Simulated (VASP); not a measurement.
## CdGa: single point with PBE

CdGa, a sheet with vacuum:

```
Cd Ga
1.0
     4.59667    0.00000    0.00000
     0.00000    4.59667    0.00000
     0.00000    0.00000   14.00000
Cd Ga
1 1
Direct
  0.00000 0.00000 0.50000
  0.50000 0.50000 0.50000
```

The cell was generated, and may not be a known phase.

```
Program                : VASP 6.6.1
Task                   : single point
Functional             : PBE
Potentials or basis    : VASP PAW PBE potentials, release 64 (Cd, Ga_d)
Cutoff                 : 400 eV
k mesh                 : 4 × 4 × 1
Occupations            : gaussian, width 0.1 eV
Spin                   : no spin polarisation
Dipole correction      : yes
Further INCAR settings : ALGO = Normal; EDIFF = 1e-06; NBANDS = 20; NELMDL = -8
```

```yaml
Band_gap_on_the_k_mesh: zero (an odd number of electrons rules out a gap without spin polarisation)
```

Levels at points of the mesh, in eV from the Fermi level:
```
           k point  band 9  band 10  band 11  band 12  band 13  band 14  band 15  band 16
(0.00, 0.00, 0.00)   -8.46    -8.45    -6.45    -0.37    -0.36     0.98     0.98     2.76
(0.50, 0.00, 0.00)   -8.46    -8.42    -5.66    -3.41     0.95     1.95     2.44     3.53
(0.50, 0.50, 0.00)   -8.47    -8.38    -4.81    -1.90    -1.15    -1.15     1.48     3.08
```

Wall time 23 s on 1 thread of Intel Xeon 8481C, on a shared host, peak memory 0.27 GiB.
